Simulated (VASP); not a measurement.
TiCd, 4 atoms in the cell. It takes space group P4/nmm (No. 129, tetragonal). Conventional cell: a = 2.911 Å, b = 2.911 Å, c = 9.067 Å, α = 90.00°, β = 90.00°, γ = 90.00°. Within 3.7 Å of Ti (site symmetry 4mm) lie 8 Ti at 2.84 to 2.91 Å and 4 Cd at 3.11 Å. Within 3.8 Å of Cd (site symmetry 4mm) lie 8 Cd at 2.91 to 3.20 Å and 4 Ti at 3.11 Å. 

```yaml
Program: VASP 6.6.1
Task: single point
Functional: PBE
Potentials_or_basis: VASP PAW PBE potentials, release 64 (Ti_sv, Cd)
Cutoff: 520 eV
k_mesh: 16 × 16 × 6
Occupations: gaussian, width 0.1 eV
Spin: no spin polarisation
Dipole_correction: no
Further_INCAR_settings: ALGO = Fast; EDIFF = 1e-06; NBANDS = 32
```

Potentials or basis: VASP PAW PBE potentials, release 64 (Ti_sv, Cd).

Command:

```sh
$ cat potpaw_PBE.64/Ti_sv/POTCAR potpaw_PBE.64/Cd/POTCAR > POTCAR
$ mpirun -np 1 vasp_std > vasp.out
```

Hardware: 1 thread of Intel(R) Xeon(R) 6975P-C (Granite Rapids), with other jobs on the host.

Q: How long does it take, and how much memory?

A: Run time: 11 min on 1 thread of Intel(R) Xeon(R) 6975P-C (Granite Rapids), with other jobs on the host, peak memory 0.48 GiB. Counts: scf iterations 42, k points 180.
